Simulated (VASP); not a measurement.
Wanted: the native input for a VASP 6.6.1 run.

* Task: single point
* Functional: r2SCAN
* Potentials or basis: VASP PAW PBE potentials, release 64 (Nb_sv, As)
* Cutoff: 520 eV
* k mesh: 11 × 11 × 11
* Occupations: fermi-dirac, width 0.05 eV
* Spin: no spin polarisation
* Dipole correction: no
* Further INCAR settings: ALGO = Normal; EDIFF = 1e-07; NBANDS = 26

NbAs:

```
CELL_PARAMETERS angstrom
-1.74856 1.74856 5.91685
1.74856 -1.74856 5.91685
1.74856 1.74856 -5.91685
ATOMIC_POSITIONS crystal
Nb 0.50000 0.00000 0.50000
Nb 0.75000 0.75000 0.00000
As 0.91600 0.41600 0.50000
As 0.16600 0.16600 0.00000
```

The input as run:

POSCAR

```
NbAs
1.0
   -1.7485611571      1.7485611571      5.9168509183
    1.7485611571     -1.7485611571      5.9168509183
    1.7485611571      1.7485611571     -5.9168509183
Nb As
2 2
Direct
    0.5000000000      0.0000000000      0.5000000000
    0.7500000000      0.7500000000      0.0000000000
    0.9160000000      0.4160000000      0.5000000000
    0.1660000000      0.1660000000      0.0000000000
```

INCAR.step1

```
SYSTEM = NbAs
ALGO = Normal
EDIFF = 1E-4
ENCUT = 520
GGA = PE
ISMEAR = -1
LASPH = .TRUE.
LCHARG = .FALSE.
LREAL = .FALSE.
LWAVE = .TRUE.
NBANDS = 26
NELM = 60
PREC = Accurate
SIGMA = 0.05
```

INCAR.step2

```
SYSTEM = NbAs
ALGO = Normal
EDIFF = 1E-7
ENCUT = 520
ISIF = 2
ISMEAR = -1
ISTART = 1
LASPH = .TRUE.
LCHARG = .FALSE.
LMIXTAU = .TRUE.
LREAL = .FALSE.
LWAVE = .FALSE.
METAGGA = R2SCAN
NBANDS = 26
NELM = 60
PREC = Accurate
SIGMA = 0.05
```

KPOINTS

```
k-points
0
G
  11 11 11
  0 0 0
```

Potentials or basis: VASP PAW PBE potentials, release 64 (Nb_sv, As).

Run with:

```bash
$ cat potpaw_PBE.64/Nb_sv/POTCAR potpaw_PBE.64/As/POTCAR > POTCAR
$ cp INCAR.step1 INCAR
$ mpirun -np 1 vasp_std > vasp.out
$ cp INCAR.step2 INCAR
$ mpirun -np 1 vasp_std > vasp.out
```

Results of the run:

- Pressure: -4.7 GPa
- Largest force: 0.232 eV/Å
- Band gap on the k mesh: zero (bands 18 and 19 overlap by 0.03 eV)

Caveat: the cell stands under tension; the PAW data sets were made with another functional, which shifts forces and pressure a little.

Wall time 55 min on 1 thread of Oxide Virtual Turin-like Processor, on a shared host, peak memory 0.45 GiB.
